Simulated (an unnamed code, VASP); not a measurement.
## K: VASP beside the unnamed code

```xyz
1
Lattice="-2.5242 2.5242 2.5242 2.5242 -2.5242 2.5242 2.5242 2.5242 -2.5242" Properties=species:S:1:pos:R:3 pbc="T T T"
K     0.0000    0.0000    0.0000
```

Alike in both runs: task single point; functional LDA; k mesh 6 × 6 × 6; occupations fermi-dirac, width 0.1 eV; no spin polarisation.

|  | VASP | unnamed code |
| --- | --- | --- |
| version | VASP 6.6.1 | unnamed code |
| potentials or method | VASP PAW LDA potentials, release 64 (K_sv), cutoff 520 eV | plane waves (420 eV) with PAW, scalar-relativistic |
| valence electrons in the cell | 9 | 9 |

|  | VASP | unnamed code | unnamed code less VASP |
| --- | --- | --- | --- |
| pressure (GPa) | 0.0 | 0.0 | +0.02 |

LDA's correlation is that of Perdew and Zunger in VASP and of Perdew and Wang (1992) in the unnamed code.

Time and hardware:

- unnamed code: 0.31 s of wall time on 2 threads of an Arm Neoverse V2, started by `dft run input.yaml --threads 2 --pin off --max-ram 5120MiB --backend cpu --events-out ev --progress --plain --runs-dir out`.

Each time is that of a single run on a host shared with other jobs, which can slow it. A run may also have computed things that aren't shown. The unnamed code was a development build.
